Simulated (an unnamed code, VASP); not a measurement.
# Two plane-wave programs on Be3Al2

```
Be Al
1.0
     2.44732   -3.22063    0.00000
     2.44732    3.22063    0.00000
    -0.40118    0.00000    3.66600
Be Al
3 2
Cartesian
  0.0000 0.0000 0.0000
  2.4473 0.0000 0.0000
  2.2467 0.0000 1.8330
  1.2237 1.6103 0.0000
  1.2237 -1.6103 0.0000
```

Alike in both runs: task relaxation of cell and atoms; functional PBE; k mesh 4 × 4 × 6; occupations gaussian, width 0.1 eV; no spin polarisation.

|  | VASP | unnamed code |
| --- | --- | --- |
| version | VASP 6.6.1 | unnamed code |
| potentials or method | VASP PAW PBE potentials, release 64 (Be, Al), cutoff 600 eV | scalar-relativistic, plane waves, PAW |
| valence electrons in the cell | 12 | 12 |

|  | VASP | unnamed code | unnamed code less VASP |
| --- | --- | --- | --- |
| gap on the k mesh at the Fermi level, each at its own relaxed structure (eV) | none | none | - |
| relaxed volume (Å³/atom) | 15.60 | 15.63 | +0.029 |
| relaxed length of the cell vector where the two differ most in proportion (Å) | 3.936 | 3.939 | +0.0032 |

A gap of «none» marks a metal or a gap that the smearing closes.

The k mesh is coarse, so the values compare programs but aren't converged. Noted on VASP's run: the volume moved by over 15 %.

How long it took:

|  | VASP | unnamed code |
| --- | --- | --- |
| wall time | not given | 5.6 s |
| run on | 1 core | 1 thread |
| processor | virtual AMD Turin | AMD EPYC 9R05 (Zen 5) |
| launch command | `mpirun -np 1 vasp_std > vasp.out` | `dft run input.yaml --threads 1 --pin off --max-ram 2560MiB --backend cpu --events-out ev --progress --plain --runs-dir out` |

Each run was timed once on a host shared with other jobs, which can slow it. The unnamed code's time covers its whole relaxation, of 11 steps. The unnamed code was a development build. These times show the scale of the cost.
